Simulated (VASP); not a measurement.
# NiPbSe (P1) in VASP: single point with LDA+U

Aim: the single point of NiPbSe with LDA+U.

All numbers are computed with VASP 6.6.1; they aren't measurements. Logs are shortened: lines on timing, memory, paths and dates and some standing lists are left out, and cuts for length are marked.

**1. The cell of the first run**

The typed cell holds 6 atoms: a = 5.674 Å, b = 5.656 Å, c = 5.838 Å, α = 119.16°, β = 119.46°, γ = 59.98°.

**2. Single point, LDA+U**

The input, INCAR:

```
ALGO     = Normal         # electronic algorithm
EDIFF    = 1E-6           # SCF threshold, eV
ENCUT    = 520            # plane-wave cutoff, eV
GGA_COMPAT= False        
ISIF     = 2              # what is computed and relaxed
ISMEAR   = -1             # smearing method
LASPH    = True           # aspherical terms in the spheres
LCHARG   = False          # write CHGCAR
LDAU     = True           # DFT+U
LDAUJ    = 0 0 0        
LDAUL    = 2 -1 -1        # shell
LDAUPRINT= 1            
LDAUTYPE = 2            
LDAUU    = 4.32 0 0       # U, eV
LMAXMIX  = 4              # l up to which the mixer works
LREAL    = False          # projectors in reciprocal space
LWAVE    = False          # write WAVECAR
NBANDS   = 39             # bands
NELECT   = 59.0         
NELM     = 200            # most SCF steps
PREC     = Accurate       # precision mode
SIGMA    = 0.0879         # smearing width, eV
```

The input, KPOINTS:

```
Automatic mesh
0
Gamma
  4 4 4
  0.5 0.5 0.5
```

The input, POSCAR:

```
NiPbSe
1.0
    2.8407670000      4.9119130000     -0.0212460000
   -2.8230010000      4.9016560000     -0.0075390000
   -0.0175430000     -3.2852800000      4.8253430000
Ni Se Pb
2 2 2
Direct
    0.9819540000      0.0015900000      0.4921900000
    0.4851490000      0.0223610000      0.4934140000
    0.2713760000      0.2928340000      0.8486860000
    0.7389680000      0.7141340000      0.1663620000
    0.5097530000      0.5016480000      0.5111600000
    0.0080430000      0.9685820000      0.0034630000
```

Potentials or basis: VASP PAW LDA potentials, release 64 (Ni, Se, Pb_d).

Run with:

```sh
$ cat potpaw_LDA.64/Ni/POTCAR potpaw_LDA.64/Se/POTCAR potpaw_LDA.64/Pb_d/POTCAR > POTCAR
$ mpirun -np 1 vasp_std > vasp.out
```

OUTCAR:

```text
EDIFF = 1E-6
   ENCUT = 520
   ISIF = 2
   ISMEAR = -1
   LASPH = True
   LREAL = False
   NELECT = 59.0
   NELM = 200
   PREC = Accurate

 ion  position               nearest neighbor table
   1  0.982  0.002  0.492-   4 2.19   3 2.40   5 2.76   2 2.77   6 2.84   2 2.91   5 2.91   6 3.01

   2  0.485  0.022  0.493-   3 2.37   4 2.39   5 2.73   1 2.77   6 2.82   1 2.91   5 2.93   6 3.01

   3  0.271  0.293  0.849-   2 2.37   1 2.40   6 3.15   5 3.19   6 3.45
   4  0.739  0.714  0.166-   1 2.19   2 2.39   5 3.16   6 3.20   6 3.41
   5  0.510  0.502  0.511-   2 2.73   1 2.76   1 2.91   2 2.93   4 3.16   3 3.19   6 3.91   6 3.96
                             6 4.06   6 4.11
   6  0.008  0.969  0.003-   2 2.82   1 2.84   1 3.01   2 3.01   3 3.15   4 3.20   4 3.41   3 3.45
                             5 3.91   5 3.96   5 4.06   5 4.11

  LATTYP: Found a triclinic cell.
 ALAT       =     9.8262960869
 B/A-ratio  =     0.5763915339
 C/A-ratio  =     0.8244162668
 COS(alpha) =     0.0000539918
 COS(beta)  =     0.4015907131
 COS(gamma) =     0.8663991600

  Lattice vectors:

 A1 = (  -8.5045350000,  -4.9221700000,   0.0349530000)
 A2 = (  -5.6637680000,  -0.0102570000,   0.0137070000)
 A3 = (  -0.0002230000,  -6.5282890000,  -4.7965580000)

Analysis of symmetry for initial positions (statically):
=====================================================================
 Subroutine PRICEL returns:
 Original cell was already a primitive cell.

 Routine SETGRP: Setting up the symmetry group for a
 triclinic supercell.

 Subroutine GETGRP returns: Found  1 space group operations
 (whereof  1 operations were pure point group operations)
 out of a pool of  2 trial point group operations.

The static configuration has the point symmetry C_1 .

Analysis of symmetry for dynamics (positions and initial velocities):
=====================================================================
 Subroutine PRICEL returns:
 Original cell was already a primitive cell.

[... 204 lines left out ...]
  0.8569  0.0098 -0.0173  0.0321 -0.0051
  0.0098  0.8909  0.0260 -0.0591  0.0227
 -0.0173  0.0260  0.8708  0.0381 -0.0350
  0.0321 -0.0591  0.0381  0.8012  0.0380
 -0.0051  0.0227 -0.0350  0.0380  0.8952

 occupancies and eigenvectors

  o =  0.7252  v = -0.2700  0.3809 -0.3675  0.7458 -0.3014  0.0000  0.0000  0.0000  0.0000  0.0000      0.0000  0.0000  0.0000  0.0000  0.0000  0.0000  0.0000  0.0000  0.0000  0.0000
  o =  0.7252  v =  0.0000  0.0000  0.0000  0.0000  0.0000 -0.2700  0.3809 -0.3675  0.7458 -0.3014      0.0000  0.0000  0.0000  0.0000  0.0000  0.0000  0.0000  0.0000  0.0000  0.0000
  o =  0.8654  v =  0.9438  0.1864 -0.1025  0.1023 -0.2315  0.0000  0.0000  0.0000  0.0000  0.0000      0.0000  0.0000  0.0000  0.0000  0.0000  0.0000  0.0000  0.0000  0.0000  0.0000
  o =  0.8654  v =  0.0000  0.0000  0.0000  0.0000  0.0000  0.9438  0.1864 -0.1025  0.1023 -0.2315      0.0000  0.0000  0.0000  0.0000  0.0000  0.0000  0.0000  0.0000  0.0000  0.0000
  o =  0.8804  v =  0.0000  0.0000  0.0000  0.0000  0.0000 -0.0992 -0.0986 -0.7618 -0.5113 -0.3723      0.0000  0.0000  0.0000  0.0000  0.0000  0.0000  0.0000  0.0000  0.0000  0.0000
  o =  0.8804  v = -0.0992 -0.0986 -0.7618 -0.5113 -0.3723  0.0000  0.0000  0.0000  0.0000  0.0000      0.0000  0.0000  0.0000  0.0000  0.0000  0.0000  0.0000  0.0000  0.0000  0.0000
  o =  0.9209  v =  0.0000  0.0000  0.0000  0.0000  0.0000  0.0147  0.6946 -0.2558 -0.2185  0.6357      0.0000  0.0000  0.0000  0.0000  0.0000  0.0000  0.0000  0.0000  0.0000  0.0000
  o =  0.9209  v =  0.0147  0.6946 -0.2558 -0.2185  0.6357  0.0000  0.0000  0.0000  0.0000  0.0000      0.0000  0.0000  0.0000  0.0000  0.0000  0.0000  0.0000  0.0000  0.0000  0.0000
  o =  0.9230  v = -0.1625  0.5727  0.4568 -0.3523 -0.5593  0.0000  0.0000  0.0000  0.0000  0.0000      0.0000  0.0000  0.0000  0.0000  0.0000  0.0000  0.0000  0.0000  0.0000  0.0000
  o =  0.9230  v =  0.0000  0.0000  0.0000  0.0000  0.0000 -0.1625  0.5727  0.4568 -0.3523 -0.5593      0.0000  0.0000  0.0000  0.0000  0.0000  0.0000  0.0000  0.0000  0.0000  0.0000

 number of electron      58.9999998 magnetization

 Free energy of the ion-electron system (eV)
  ---------------------------------------------------
  ext. energy  EPLUGINS =         0.00000000
  ---------------------------------------------------
  free energy    TOTEN  =       -31.34460406 eV

  energy without entropy =      -31.24559413  energy(sigma->0) =      -31.29509909

 E-fermi :   5.1186     XC(G=0): -10.4823

 val. band max:        5.1157647803   @ k =  -0.1250  -0.1250   0.1250
 cond. band min:       5.1226576324   @ k =  -0.1250  -0.3750   0.1250
 fundamental gap:      0.0068928521
 Fermi energy:         5.1185512994

 k-point     1 :       0.1250    0.1250    0.1250
  band No.  band energies     occupation
      1     -11.2447      2.00000
      2     -11.2258      2.00000
      3     -11.2070      2.00000
      4     -11.1785      2.00000
      5     -11.1689      2.00000
      6     -11.1104      2.00000
[... 997 lines left out ...]
     38      11.7805      0.00000
     39      12.5621      0.00000

 [... further k-points ...]

------------------------ aborting loop because EDIFF is reached ----------------------------------------

  FORCE on cell =-STRESS in cart. coord.  units (eV):
  Direction    XX          YY          ZZ          XY          YZ          ZX
  --------------------------------------------------------------------------------------
  -------------------------------------------------------------------------------------
  Total      -18.1975003    -18.7166714    -18.6211273     -1.7439726      0.1003877      1.5491008
  in kB     -217.8531280   -224.0684348   -222.9246200    -20.8781361      1.2018015     18.5452093
  external PRESSURE =    -221.6153943 kB  Pullay stress =       0.0000000 kB

 VOLUME and BASIS-vectors are now :
 -----------------------------------------------------------------------------
  energy-cutoff  :      520.00
  volume of cell :      133.83
      direct lattice vectors                 reciprocal lattice vectors
     2.840767000  4.911913000 -0.021246000     0.176545839  0.101785267  0.069941193
    -2.823001000  4.901656000 -0.007539000    -0.176579181  0.102422053  0.069090922
    -0.017543000 -3.285280000  4.825343000     0.000501449  0.000608183  0.207655051

 POSITION                                       TOTAL-FORCE (eV/Angst)
 -----------------------------------------------------------------------------------
      2.77638      3.21408      2.35411         0.109556      0.672720      0.685241
      1.30641      0.87161      2.37042         0.298126     -0.182808      0.162988
     -0.07064     -0.01982      4.08723         0.217906     -0.058531     -1.503279
      0.08032      6.58364      0.78167        -0.500619     -0.550812      0.788602
      0.02297      3.28346      2.45191        -0.107252     -0.000452     -0.020091
     -2.71152      4.77579      0.00924        -0.017717      0.119882     -0.113460
 -----------------------------------------------------------------------------------
    total drift:                               -0.000074      0.000085      0.000047

  FREE ENERGIE OF THE ION-ELECTRON SYSTEM (eV)
  ---------------------------------------------------
  free  energy   TOTEN  =       -31.3446040601 eV

  energy  without entropy=      -31.2455941256  energy(sigma->0) =      -31.29509909
```

OSZICAR:

```text
N       E                     dE             d eps       ncg     rms          rms(c)
DAV:   1     0.577940793923E+03    0.57794E+03   -0.26433E+04  2496   0.172E+03
DAV:   2     0.307052183229E+02   -0.54724E+03   -0.53147E+03  2496   0.433E+02
DAV:   3    -0.289507260892E+02   -0.59656E+02   -0.57572E+02  3011   0.171E+02
DAV:   4    -0.319942397616E+02   -0.30435E+01   -0.30204E+01  2818   0.391E+01
DAV:   5    -0.321160799253E+02   -0.12184E+00   -0.12181E+00  3521   0.838E+00    0.926E+00
DAV:   6    -0.326090891393E+02   -0.49301E+00   -0.91967E+00  2916   0.381E+01    0.992E+00
DAV:   7    -0.313697738919E+02    0.12393E+01   -0.42391E+00  3196   0.297E+01    0.335E+00
DAV:   8    -0.313765568244E+02   -0.67829E-02   -0.82864E-01  3290   0.842E+00    0.238E+00
DAV:   9    -0.313513328864E+02    0.25224E-01   -0.31429E-01  2797   0.892E+00    0.125E+00
DAV:  10    -0.313413282316E+02    0.10005E-01   -0.91672E-02  2946   0.410E+00    0.421E-01
DAV:  11    -0.313432615954E+02   -0.19334E-02   -0.20261E-02  2910   0.132E+00    0.200E-01
DAV:  12    -0.313441959961E+02   -0.93440E-03   -0.29230E-03  3171   0.482E-01    0.102E-01
DAV:  13    -0.313444348198E+02   -0.23882E-03   -0.61174E-04  3033   0.202E-01    0.499E-02
DAV:  14    -0.313445843132E+02   -0.14949E-03   -0.33842E-04  3527   0.151E-01    0.153E-02
DAV:  15    -0.313445997555E+02   -0.15442E-04   -0.10364E-04  2635   0.770E-02    0.103E-02
DAV:  16    -0.313446039844E+02   -0.42288E-05   -0.13540E-05  2636   0.319E-02    0.858E-03
DAV:  17    -0.313446040601E+02   -0.75755E-07   -0.52448E-06  2316   0.220E-02
   1 F= -.31344604E+02 E0= -.31295099E+02  d E =-.990099E-01
```

stdout:

```text
POSCAR found type information on POSCAR NiSePb
 POSCAR found :  3 types and       6 ions
 scaLAPACK will be used
 LDA part: xc-table for (Slater(with rela. corr.)+CA(PZ))
 , standard interpolation
 POSCAR, INCAR and KPOINTS ok, starting setup
 FFT: planning ... GRIDC
 FFT: planning ... GRID_SOFT
 FFT: planning ... GRID
 WAVECAR not read
 entering main loop
 the old and the new charge density differ
 old charge density:    60.00000 new   59.00000
    0.926E+00
```

Wall time 6.6 min (1 thread of AMD EPYC 7R13, shared host); peak memory 0.29 GiB.

What came out:

| Property | Result |
| --- | --- |
| Free energy | -31.3446 eV |
| Largest force | 1.520 eV/Å |

Forces on the atoms (eV/Å):
```
Ni   0.110  0.673  0.685
Ni   0.298 -0.183  0.163
Se   0.218 -0.059 -1.503
Se  -0.501 -0.551  0.789
Pb  -0.107  0.000 -0.020
Pb  -0.018  0.120 -0.113
```

Eigenvalues of the final occupation matrices:
| site | spin | trace | eigenvalues |
| --- | --- | --- | --- |
| site 1 d | 1 | 4.33 | 0.74 0.87 0.88 0.91 0.92 |
| site 1 d | 2 | 4.33 | 0.74 0.87 0.88 0.91 0.92 |
| site 2 d | 1 | 4.31 | 0.73 0.87 0.88 0.92 0.92 |
| site 2 d | 2 | 4.31 | 0.73 0.87 0.88 0.92 0.92 |

Caveat: the cell carries a net charge on a neutralising background, which shifts energy and pressure; the cell is charged against a uniform background, so pressure and absolute levels hang on convention; spin-orbit coupling is left out, which moves the levels of the heavy elements; the run has no spin polarisation; U without spin polarisation on a metal has little footing; forces of over 1 eV/Å act on the atoms, so gaps and moduli don't describe the material at rest. Spin polarisation is off, so any magnetic state and its effect on volume and gap are missing.
